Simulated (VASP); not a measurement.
# Si2Mo (Imm2) in VASP: notebook

Si2Mo is run at these levels: PBEsol; tasks: single point.

Everything below comes from runs of VASP 6.6.1. Logs are shortened: lines on timing, memory, paths and dates and some standing lists are left out, and cuts for length are marked.

## 1. The cell of the first run

The structure is orthorhombic, space group Imm2 (No. 44). The conventional cell has a = 3.190 Å, b = 7.822 Å, c = 3.190 Å, α = 90.00°, β = 90.00°, γ = 90.00°. Si (site symmetry m) has 5 Mo at 2.57 to 2.63 Å and 9 Si at 2.58 to 3.19 Å within 3.4 Å. Mo (site symmetry mm2) has 10 Si at 2.57 to 2.63 Å and 4 Mo at 3.19 Å within 3.4 Å.

## 2. Single point, PBEsol (atoms displaced along a vibrational mode)

File INCAR:

```
ALGO = Normal ; EDIFF = 1E-7
ENCUT = 520 ; GGA = PS
ISIF = 2 ; ISMEAR = 0
LASPH = True ; LCHARG = False
LREAL = False ; LWAVE = False
NBANDS = 18 ; NELM = 100
PREC = Accurate ; SIGMA = 0.15
```

File KPOINTS:

```
k-points
0
Gamma
  18 18 18
```

File POSCAR:

```
Si2Mo
1.0
   -1.5951226549      1.5951226549      3.9109090651
    1.5951226549     -1.5951226549      3.9109090651
    1.5951226549      1.5951226549     -3.9109090651
Si Mo
2 1
Direct
    0.3350567058      0.3254022758     -0.0096544300
    0.6649432942      0.6552888642     -0.0096544300
    0.0000000000      0.0056517909      0.0056517909
```

Potentials or basis: VASP PAW PBE potentials, release 64 (Si, Mo_sv).

Run with:

```sh
$ cat potpaw_PBE.64/Si/POTCAR potpaw_PBE.64/Mo_sv/POTCAR > POTCAR
$ mpirun -np 1 vasp_std > vasp.out
```

OUTCAR:

```text
EDIFF = 1E-7
   ENCUT = 520
   GGA = PS
   ISIF = 2
   ISMEAR = 0
   LASPH = True
   LREAL = False
   NELM = 100
   PREC = Accurate

 ion  position               nearest neighbor table
   1  0.335  0.325  0.990-   3 2.57   3 2.57   2 2.58   2 2.62   2 2.62   2 2.62   2 2.62   3 2.62
                             3 2.63   3 2.63
   2  0.665  0.655  0.990-   3 2.57   3 2.57   1 2.58   1 2.62   1 2.62   1 2.62   1 2.62   3 2.62
                             3 2.63   3 2.63
   3  0.000  0.006  0.006-   2 2.57   1 2.57   1 2.57   2 2.57   1 2.62   2 2.62   2 2.63   1 2.63
                             2 2.63   1 2.63

  LATTYP: Found a body centered tetragonal cell.
 ALAT       =     3.1902453098
 C/A-ratio  =     2.4517920632

  Lattice vectors:

 A1 = (  -1.5951226549,   1.5951226549,   3.9109090651)
 A2 = (   1.5951226549,  -1.5951226549,   3.9109090651)
 A3 = (   1.5951226549,   1.5951226549,  -3.9109090651)

Analysis of symmetry for initial positions (statically):
=====================================================================
 Subroutine PRICEL returns:
 Original cell was already a primitive cell.

 Routine SETGRP: Setting up the symmetry group for a
 body centered tetragonal supercell.

 Subroutine GETGRP returns: Found  4 space group operations
 (whereof  4 operations were pure point group operations)
 out of a pool of 16 trial point group operations.

The static configuration has the point symmetry C_2v.

Analysis of symmetry for dynamics (positions and initial velocities):
=====================================================================
 Subroutine PRICEL returns:
 Original cell was already a primitive cell.

 Routine SETGRP: Setting up the symmetry group for a
 body centered tetragonal supercell.

 Subroutine GETGRP returns: Found  4 space group operations
 (whereof  4 operations were pure point group operations)
 out of a pool of 16 trial point group operations.

The dynamic configuration has the point symmetry C_2v.

 Subroutine INISYM returns: Found  4 space group operations
 (whereof  4 operations are pure point group operations),
 and found     1 'primitive' translations

----------------------------------------------------------------------------------------

                                     Primitive cell

  volume of cell :      39.8039

  direct lattice vectors                    reciprocal lattice vectors
    -1.595122655  1.595122655  3.910909065     0.000000000  0.313455519  0.127847514
     1.595122655 -1.595122655  3.910909065     0.313455519  0.000000000  0.127847514
     1.595122655  1.595122655 -3.910909065     0.313455519  0.313455519  0.000000000

  length of vectors
     4.514869022  4.514869022  4.514869022     0.338525256  0.338525256  0.443293046

  position of ions in fractional coordinates (direct lattice)
     0.335056706  0.325402276  0.990345570
     0.664943294  0.655288864  0.990345570
     0.000000000  0.005651791  0.005651791

  ion indices of the primitive-cell ions
   primitive index   ion index
                 1           1
                 2           2
                 3           3

----------------------------------------------------------------------------------------

 KPOINTS: k-points

Automatic generation of k-mesh.
 Grid dimensions read from file:
 generate k-points for:   18   18   18

 Generating k-lattice:

  Cartesian coordinates                     Fractional coordinates (reciprocal lattice)
     0.000000000  0.017414196  0.007102640     0.055555556  0.000000000 -0.000000000
     0.017414196  0.000000000  0.007102640     0.000000000  0.055555556 -0.000000000
     0.017414196  0.017414196  0.000000000     0.000000000  0.000000000  0.055555556

  Length of vectors
     0.018806959  0.018806959  0.024627391

  Shift w.r.t. Gamma in fractional coordinates (k-lattice)
     0.000000000  0.000000000  0.000000000

 Subroutine IBZKPT returns following result:
 ===========================================

 Found    865 irreducible k-points:

 Following reciprocal coordinates:
            Coordinates               Weight
  0.000000  0.000000  0.000000      1.000000
  0.055556  0.000000 -0.000000      4.000000
  0.000000  0.055556 -0.000000      4.000000
  0.111111  0.000000 -0.000000      4.000000
  0.000000  0.111111 -0.000000      4.000000
  0.166667  0.000000 -0.000000      4.000000
[... 16 lines left out ...]
  0.166667  0.055556 -0.000000      8.000000
  0.000000  0.222222 -0.055556      8.000000
 [... further k-points ...]
   k-points           NKPTS =    865   k-points in BZ     NKDIM =    865   number of bands    NBANDS=     18
   number of dos      NEDOS =    301   number of ions     NIONS =      3
   total plane-waves  NPLWV =  46656
   dimension x,y,z NGX =    36 NGY =   36 NGZ =   36
   dimension x,y,z NGXF=    72 NGYF=   72 NGZF=   72
   ions per type =               2   1
   NGX,Y,Z   is equivalent  to a cutoff of  13.26, 13.26, 13.26 a.u.
   NGXF,Y,Z  is equivalent  to a cutoff of  26.51, 26.51, 26.51 a.u.
 SYSTEM =  unknown system
   PREC   = accura    normal or accurate (medium, high low for compatibility)
   ISTART =      0    job   : 0-new  1-cont  2-samecut
   ICHARG =      2    charge: 1-file 2-atom 10-const
   ISPIN  =      1    spin polarized calculation?
   LNONCOLLINEAR =      F non collinear calculations
   LSORBIT =      F    spin-orbit coupling
   LASPH  =      T    aspherical Exc in radial PAW
   ENCUT  =  520.0 eV  38.22 Ry    6.18 a.u.   8.39  8.39  8.39*2*pi/ulx,y,z
   NELM   =    100;   NELMIN=  2; NELMDL= -5     # of ELM steps
   EDIFF  = 0.1E-06   stopping-criterion for ELM
   LREAL  =      F    real-space projection
   EDIFFG = 0.1E-05   stopping-criterion for IOM
   NSW    =      0    number of steps for IOM
   IBRION =     -1    ionic relax: 0-MD 1-quasi-New 2-CG
   NFREE  =      0    steps in history (QN), initial steepest desc. (CG)
   ISIF   =      2    stress and relaxation
   ISYM   =      2    0-nonsym 1-usesym 2-fastsym
   POTIM  = 0.5000    time-step for ionic-motion
   TEBEG  =    0.0;   TEEND  =   0.0 temperature during run
   PSTRESS=    0.0 pullay stress
   NELECT =      22.0000    total number of electrons
   NUPDOWN=      -1.0000    fix difference up-down
   EMIN   =  10.00;   EMAX   =-10.00  energy-range for DOS
   EFERMI =   0.00;   METHOD = LEGACY
   ISMEAR =     0;   SIGMA  =   0.15  broadening in eV -4-tet -1-fermi 0-gaus
   EFERMI_NEDOS =   21; number of points for ismear=-14 and -15
   IALGO  =     38    algorithm
   IMIX   =      4    mixing-type and parameters
     AMIX     =   0.40;   BMIX     =  1.00
     AMIX_MAG =   1.60;   BMIX_MAG =  1.00
  volume/ion in A,a.u.               =      13.27        89.54
  Fermi-wavevector in a.u.,A,eV,Ry     =   1.343509  2.538863 24.558723  1.805015
  Thomas-Fermi vector in A             =   2.471577
   LORBIT       =      0    0 simple, 1 ext, 2 COOP (PROOUT), +10 PAW based schemes
   GGA     = PS    functional components
   LHFCALC =     F    Hartree Fock is set to
   AEXX    =    0.0000 exact exchange contribution
   IVDW    =     0    specifies the selected vdW correction
   LEPSILON=     F    determine dielectric tensor
   LRPA    =     F    only Hartree local field effects (RPA)
 non-spin polarized calculation
 Gauss-broadening in eV      SIGMA  =   0.15
  energy-cutoff  :      520.00
  volume of cell :       39.80
 maximum number of plane-waves:      1104
 NGX is ok and might be reduce to    36

 number of electron      22.0000000 magnetization

 Free energy of the ion-electron system (eV)
  ---------------------------------------------------
  ext. energy  EPLUGINS =         0.00000000
  ---------------------------------------------------
  free energy    TOTEN  =       -25.06863904 eV

  energy without entropy =      -25.06594216  energy(sigma->0) =      -25.06729060

 E-fermi :  12.3313     XC(G=0): -12.5612

 val. band max:       12.3308397375   @ k =  -0.3333  -0.3333   0.2778
 cond. band min:      12.3376221431   @ k =  -0.0556   0.0556   0.0000
 fundamental gap:      0.0067824056
 Fermi energy:        12.3313437846

 k-point     1 :       0.0000    0.0000    0.0000
  band No.  band energies     occupation
      1     -48.2693      2.00000
      2     -22.4612      2.00000
      3     -22.3768      2.00000
      4     -22.3755      2.00000
      5      -1.1634      2.00000
      6       5.8674      2.00000
[... 10 lines left out ...]
     17      17.5355      0.00000
     18      17.5739      0.00000

 k-point     2 :       0.0556    0.0000   -0.0000
  band No.  band energies     occupation
      1     -48.2687      2.00000
      2     -22.4606      2.00000
      3     -22.3851      2.00000
      4     -22.3747      2.00000
      5      -1.1065      2.00000
      6       5.8734      2.00000
[... 10 lines left out ...]
     17      17.6092      0.00000
     18      17.9031      0.00000

 k-point     3 :       0.0000    0.0556   -0.0000
  band No.  band energies     occupation
      1     -48.2687      2.00000
      2     -22.4606      2.00000
      3     -22.3838      2.00000
      4     -22.3760      2.00000
      5      -1.1065      2.00000
      6       5.8734      2.00000
[... 10 lines left out ...]
     17      17.5707      0.00000
     18      17.9332      0.00000

 k-point     4 :       0.1111    0.0000   -0.0000
  band No.  band energies     occupation
      1     -48.2670      2.00000
      2     -22.4588      2.00000
      3     -22.4090      2.00000
      4     -22.3725      2.00000
      5      -0.9368      2.00000
      6       5.8808      2.00000
[... 375 lines left out ...]
      4     -22.3820      2.00000
      5      -0.8486      2.00000
      6       5.7388      2.00000
[... 10 lines left out ...]
     17      18.1149      0.00000
     18      18.7573      0.00000

 k-point    23 :       0.1667    0.0556   -0.0000
  band No.  band energies     occupation
      1     -48.2638      2.00000
      2     -22.4567      2.00000
      3     -22.4443      2.00000
      4     -22.3773      2.00000
      5      -0.5571      2.00000
      6       5.6496      2.00000
[... 10 lines left out ...]
     17      18.4695      0.00000
     18      19.7203      0.00000

 k-point    24 :       0.0000    0.2222   -0.0556
  band No.  band energies     occupation
      1     -48.2638      2.00000
      2     -22.4566      2.00000
      3     -22.4429      2.00000
      4     -22.3786      2.00000
      5      -0.5573      2.00000
      6       5.6499      2.00000
[... 10 lines left out ...]
     17      18.4414      0.00000
     18      19.7291      0.00000

 [... further k-points ...]

------------------------ aborting loop because EDIFF is reached ----------------------------------------

  FORCE on cell =-STRESS in cart. coord.  units (eV):
  Direction    XX          YY          ZZ          XY          YZ          ZX
  --------------------------------------------------------------------------------------
  -------------------------------------------------------------------------------------
  Total        0.1206079      0.1530418      0.1104862      0.0000000      0.0000000      0.0000000
  in kB        4.8546765      6.1601986      4.4472608      0.0000000      0.0000000      0.0000000
  external PRESSURE =       5.1540453 kB  Pullay stress =       0.0000000 kB

 VOLUME and BASIS-vectors are now :
 -----------------------------------------------------------------------------
  energy-cutoff  :      520.00
  volume of cell :       39.80
      direct lattice vectors                 reciprocal lattice vectors
    -1.595122655  1.595122655  3.910909065     0.000000000  0.313455519  0.127847514
     1.595122655 -1.595122655  3.910909065     0.313455519  0.000000000  0.127847514
     1.595122655  1.595122655 -3.910909065     0.313455519  0.313455519  0.000000000

 POSITION                                       TOTAL-FORCE (eV/Angst)
 -----------------------------------------------------------------------------------
      1.56432      1.59512     -1.29016         0.247937      0.000000     -0.017135
      1.56432      1.59512      1.29016         0.247937      0.000000      0.017135
      0.01803      0.00000      0.00000        -0.495874     -0.000000      0.000000
 -----------------------------------------------------------------------------------
    total drift:                               -0.000012     -0.000000     -0.000000

  FREE ENERGIE OF THE ION-ELECTRON SYSTEM (eV)
  ---------------------------------------------------
  free  energy   TOTEN  =       -25.0686390409 eV

  energy  without entropy=      -25.0659421589  energy(sigma->0) =      -25.06729060
```

Run time: 12 min. Hardware: 1 thread of Intel Xeon Platinum 8488C (Sapphire Rapids), shared host; peak memory 0.68 GiB.

Results:

* Free energy: -25.0686 eV
* Pressure: 0.5 GPa
* Largest force: 0.496 eV/Å
* Band gap on the k mesh: zero (bands 11 and 12 overlap by 0.90 eV)

Forces on the atoms (eV/Å):
```
Si   0.248  0.000 -0.017
Si   0.248  0.000  0.017
Mo  -0.496  0.000  0.000
```

Stress tensor (GPa, compression positive):
```
0.49 0.00 0.00
0.00 0.62 0.00
0.00 0.00 0.44
```

Caveat: the cell differs from its parent crystal (atoms displaced along a vibrational mode); the PAW data sets were made with another functional, which shifts forces and pressure a little.

## 3. Single point, PBEsol (atoms displaced along a vibrational mode, the cell strained)

File INCAR:

```
SYSTEM = Si2Mo
  PREC = Accurate
  ENCUT = 520
  EDIFF = 1E-7
  ISMEAR = 0
  SIGMA = 0.15
  LREAL = .FALSE.
  LASPH = .TRUE.
  NELM = 100
  ALGO = Normal
  ISIF = 2
  LWAVE = .FALSE.
  LCHARG = .TRUE.
  GGA = PS
  LELF = .TRUE.
  LVHAR = .TRUE.
  NBANDS = 18
```

File KPOINTS:

```
Automatic mesh
0
G
  18 18 18
  0 0 0
```

File POSCAR:

```
Si2Mo
1.0
   -1.6217612032      1.6217612032      3.9762212465
    1.6217612032     -1.6217612032      3.9762212465
    1.6217612032      1.6217612032     -3.9762212465
Si Mo
2 1
Direct
    0.3350567058      0.3157478458     -0.0193088600
    0.6649432942      0.6456344342     -0.0193088600
    0.0000000000      0.0113035817      0.0113035817
```

Potentials or basis: VASP PAW PBE potentials, release 64 (Si, Mo_sv).

Run with:

```sh
$ cat potpaw_PBE.64/Si/POTCAR potpaw_PBE.64/Mo_sv/POTCAR > POTCAR
$ mpirun -np 1 vasp_std > vasp.out
```

It took 9.6 min on 1 thread of Intel Xeon Platinum 8488C (Sapphire Rapids), shared host; peak memory 0.69 GiB.

Results (log left out):

| Property | Result |
| --- | --- |
| Free energy | -24.9795 eV |
| Pressure | -9.0 GPa |
| Largest force | 0.809 eV/Å |
| Band gap on the k mesh | zero (bands 11 and 12 overlap by 0.77 eV) |

Forces in eV/Å, atoms in the order of the input:
```
Si   0.404  0.000  0.062
Si   0.404  0.000 -0.062
Mo  -0.809  0.000  0.000
```

Stress tensor (GPa, compression positive):
```
 -8.66   0.00   0.00
  0.00  -8.28   0.00
  0.00   0.00 -10.03
```

Levels at points of the mesh, in eV from the Fermi level:
```tsv
k point	band 8	band 9	band 10	band 11	band 12	band 13	band 14	band 15
(0.00, 0.00, 0.00)	-2.93	-2.52	-2.46	0.34	2.87	3.21	3.44	3.48
(0.50, 0.00, 0.00)	-4.38	-2.47	-2.41	-0.46	2.11	3.05	3.77	4.11
(0.00, 0.50, 0.00)	-4.32	-2.45	-2.45	-0.49	2.13	3.06	3.75	4.09
(0.50, 0.50, 0.00)	-5.19	-4.29	-2.92	-1.20	2.17	2.54	2.92	3.29
(0.50, 0.50, 0.50)	-2.12	-0.57	-0.55	-0.50	-0.38	0.53	4.58	4.66
```

Caveat: the cell differs from its parent crystal (atoms displaced along a vibrational mode, the cell strained); the cell stands under tension; the PAW data sets were made with another functional, which shifts forces and pressure a little.
